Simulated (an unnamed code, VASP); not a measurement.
This is a calculation of C for the unnamed code.

Contents of input.yaml:

```yaml
crystal:
  lattice:
    - [2.5051726443, 0.0, 0.0]
    - [-1.2525863222, 2.1695431509, 0.0]
    - [0.0, 0.0, 8.1818157839]
  atoms:
    - { symbol: C, position: [0.6666666667, 0.3333333333, 0.84375] }
    - { symbol: C, position: [0.3333333333, 0.6666666667, 0.34375] }
    - { symbol: C, position: [0.6666666667, 0.3333333333, 0.65625] }
    - { symbol: C, position: [0.3333333333, 0.6666666667, 0.15625] }
    - { symbol: C, position: [0.0, 0.0, 0.90625] }
    - { symbol: C, position: [0.0, 0.0, 0.40625] }
    - { symbol: C, position: [0.0, 0.0, 0.59375] }
    - { symbol: C, position: [0.0, 0.0, 0.09375] }
hamiltonian:
  xc: r2scan
  pseudopotentials: { kind: paw }
  dispersion: rvv10
kpoints:
  mp_grid: { grid: [12, 12, 4] }
scf:
  occupations: { method: fermi_dirac, width: 0.05 }
output:
  forces: true
  stress: true
  eigenvalues: true
```

Potentials or basis: unnamed-code PAW.

Run with:

```bash
$ dft run input.yaml --threads 2 --pin off --max-ram 5120MiB --backend cpu --events-out ev --progress --plain --runs-dir out
```

Task: Translate it to VASP 6.6.1. Potentials there: VASP PAW PBE potentials, release 64 (C_h).

Result: As run (the cutoff follows the program's own potentials):

File POSCAR:

```
C
1.0
    2.5051726443      0.0000000000      0.0000000000
   -1.2525863222      2.1695431509      0.0000000000
    0.0000000000      0.0000000000      8.1818157839
C
8
Direct
    0.6666666667      0.3333333333      0.8437500000
    0.3333333333      0.6666666667      0.3437500000
    0.6666666667      0.3333333333      0.6562500000
    0.3333333333      0.6666666667      0.1562500000
    0.0000000000      0.0000000000      0.9062500000
    0.0000000000      0.0000000000      0.4062500000
    0.0000000000      0.0000000000      0.5937500000
    0.0000000000      0.0000000000      0.0937500000
```

File INCAR.step1:

```
PREC     = Accurate       # precision mode
ENCUT    = 1430           # plane-wave cutoff, eV
ISMEAR   = -1             # smearing method
SIGMA    = 0.05           # smearing width, eV
LREAL    = False          # projectors in reciprocal space
LASPH    = True           # aspherical terms in the spheres
NELM     = 120            # most SCF steps
NBANDS   = 26             # bands
GGA      = PE             # functional
ALGO     = Normal         # electronic algorithm
EDIFF    = 1E-5           # SCF threshold, eV
LWAVE    = True           # write WAVECAR
LCHARG   = False          # write CHGCAR
GGA_COMPAT= False
```

The input INCAR.step2:

```
PREC     = Accurate       # precision mode
ENCUT    = 1430           # plane-wave cutoff, eV
EDIFF    = 1E-6           # SCF threshold, eV
ISMEAR   = -1             # smearing method
SIGMA    = 0.05           # smearing width, eV
LREAL    = False          # projectors in reciprocal space
LASPH    = True           # aspherical terms in the spheres
NELM     = 120            # most SCF steps
ALGO     = Normal         # electronic algorithm
ISIF     = 2              # what is computed and relaxed
LWAVE    = False          # write WAVECAR
LCHARG   = False          # write CHGCAR
METAGGA  = R2SCAN         # meta-GGA
LMIXTAU  = True         
LUSE_VDW = True         
IVDW_NL  = 2            
BPARAM   = 11.95        
CPARAM   = 0.0093       
NBANDS   = 26             # bands
ISTART   = 1            
GGA_COMPAT= False
```

File KPOINTS:

```
regular mesh
0
Gamma
  12 12 4
```

Potentials or basis: VASP PAW PBE potentials, release 64 (C_h).

The run is started by

```console
$ cat potpaw_PBE.64/C_h/POTCAR > POTCAR
$ cp INCAR.step1 INCAR
$ mpirun -np 1 vasp_std > vasp.out
$ cp INCAR.step2 INCAR
$ mpirun -np 1 vasp_std > vasp.out
```

Both were run:

|  | VASP | unnamed code | unnamed code less VASP |
| --- | --- | --- | --- |
| gap on the k mesh at the Fermi level (eV) | 4.66 | 4.66 | -0.002 |
| least direct gap on the mesh (eV) | 5.48 | 5.49 | +0.003 |
| pressure (GPa) | 5.7 | 6.5 | +0.73 |
| traceless stress, the component that is largest in VASP (GPa) | 9.28 | 9.25 | -0.022 |
| rms of the force components (eV/Å) | 0.208 | 0.207 | -0.0005 |

VASP's potentials were made for PBE, not for r2SCAN. Atom by atom the forces differ by 0.001 eV/Å (rms over components).

Time and hardware:

|  | unnamed code | VASP |
| --- | --- | --- |
| wall time | 5 s | not given |
| run on | 2 threads | 1 core |
| processor | Arm Neoverse V1 | Intel Xeon Platinum 8488C (Sapphire Rapids) |
| launch command | `dft run input.yaml --threads 2 --pin off --max-ram 5120MiB --backend cpu --events-out ev --progress --plain --runs-dir out` | `mpirun -np 1 vasp_std > vasp.out` |

Each time is that of a single run on a host shared with other jobs, which can slow it. A time includes anything else that the run computed. The unnamed code was a development build.
